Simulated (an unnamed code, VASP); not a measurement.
**One calculation of CsYbF6, two programs**

```
CELL_PARAMETERS angstrom
5.40121 0.00000 0.00000
-0.51769 5.37634 0.00000
-0.51769 -0.56992 5.34605
ATOMIC_POSITIONS crystal
Cs 0.50000 0.50000 0.50000
F 0.67890 0.80360 0.08130
F 0.08130 0.67890 0.80360
F 0.80360 0.08130 0.67890
F 0.32110 0.19640 0.91870
F 0.91870 0.32110 0.19640
F 0.19640 0.91870 0.32110
Yb 0.00000 0.00000 0.00000
```

Alike in both runs: task single point; functional PBE; k mesh 4 × 4 × 4; occupations gaussian, width 0.0138 eV; no spin polarisation.

```csv
,VASP,unnamed code
version,VASP 6.6.1,unnamed code
potentials or method,"VASP PAW PBE potentials, release 64 (Cs_sv, F, Yb)",PAW plane waves
plane-wave cutoff (eV),800,420
valence electrons in the cell,75,75
```

```csv
,VASP,unnamed code,unnamed code less VASP
pressure (GPa),2.3,1.7,-0.63
"traceless stress, the component that is largest in VASP (GPa)",0.14,0.10,-0.042
rms of the force components (eV/Å),0.265,0.171,-0.0947
```

Atom by atom the forces differ by 0.095 eV/Å (rms over components). With one functional, cell and mesh, what is left measures potentials, basis and numerics. The unnamed code's warnings: structure snapped to symmetry.

Neither program's run includes spin-orbit coupling.
